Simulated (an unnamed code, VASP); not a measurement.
One calculation of SiSb, two programs

Contents of INCAR:

```
PREC = Accurate
ENCUT = 500
EDIFF = 1E-7
ISMEAR = 1
SIGMA = 0.0527
LREAL = False
LASPH = True
NELM = 120
ALGO = Normal
ISIF = 3
LWAVE = False
LCHARG = False
GGA = PE
IBRION = 2
NSW = 60
EDIFFG = -0.01
GGA_COMPAT = False
NELMIN = 4
```

Contents of KPOINTS:

```
Automatic mesh
0
Gamma
  5 5 5
```

POSCAR

```
SiSb
1.0
    0.0000000000      2.9891380000      2.9891380000
    2.9891380000      0.0000000000      2.9891380000
    2.9891380000      2.9891380000      0.0000000000
Si Sb
1 1
Direct
    0.0000000000      0.0000000000      0.0000000000
    0.2500000000      0.2500000000      0.2500000000
```

Input for the unnamed code:

```yaml
crystal:
  lattice:
    - [0.0, 2.989138, 2.989138]
    - [2.989138, 0.0, 2.989138]
    - [2.989138, 2.989138, 0.0]
  atoms:
    - { symbol: Si, position: [0.0, 0.0, 0.0] }
    - { symbol: Sb, position: [0.25, 0.25, 0.25] }
  symmetry: { tolerance: 0.0003 }
kpoints:
  mp_grid: { grid: [5, 5, 5], shift: [0, 0, 0] }
magnetization:
  spin_polarized: false
scf:
  occupations: { method: cold, width: 0.0527 }
hamiltonian:
  pseudopotentials: { kind: paw }
  xc: pbe
basis:
  ecutwfc: 420
output:
  forces: true
  stress: true
  eigenvalues: true
relax:
  max_steps: 40
  cell: {}
```

Alike in both runs: task relaxation of cell and atoms; functional PBE; k mesh 5 × 5 × 5; no spin polarisation.

```csv
,VASP,unnamed code
version,VASP 6.6.1,unnamed code
potentials or method,"VASP PAW PBE potentials, release 64 (Si, Sb), cutoff 500 eV",PAW plane waves
occupations,"methfessel-paxton of order 1, width 0.0527 eV","cold, width 0.0527 eV"
valence electrons in the cell,9,19
```

The unnamed code gave:

| Quantity | Value |
| --- | --- |
| gap on the k mesh at the Fermi level, each at its own relaxed structure (eV) | none |
| relaxed volume (Å³/atom) | 29.36 |
| relaxed cell length with the largest relative difference (Å) | 4.363 |

Q: Estimate VASP's values.

A: gap on the k mesh at the Fermi level, each at its own relaxed structure (eV): none; relaxed volume (Å³/atom): 29.50; relaxed cell length with the largest relative difference (Å): 4.370.

A gap of «none» marks a metal or a gap that the smearing closes. VASP's potentials hold 9 valence electrons a cell and the unnamed code's 19, so a difference there can come from the potentials and not from the codes.

The k mesh is coarse, so the values compare programs but aren't converged. Spin-orbit coupling is off throughout.

How long it took:

- unnamed code: 4.6 s of wall time on 1 thread of an Arm Neoverse V2, started by `dft run input.yaml --threads 1 --pin off --max-ram 2560MiB --backend cpu --events-out ev --progress --plain --runs-dir out`.

Each run was timed once on a host shared with other jobs, which can slow it. The unnamed code's time covers its whole relaxation, of 4 steps. The unnamed code was a development build.
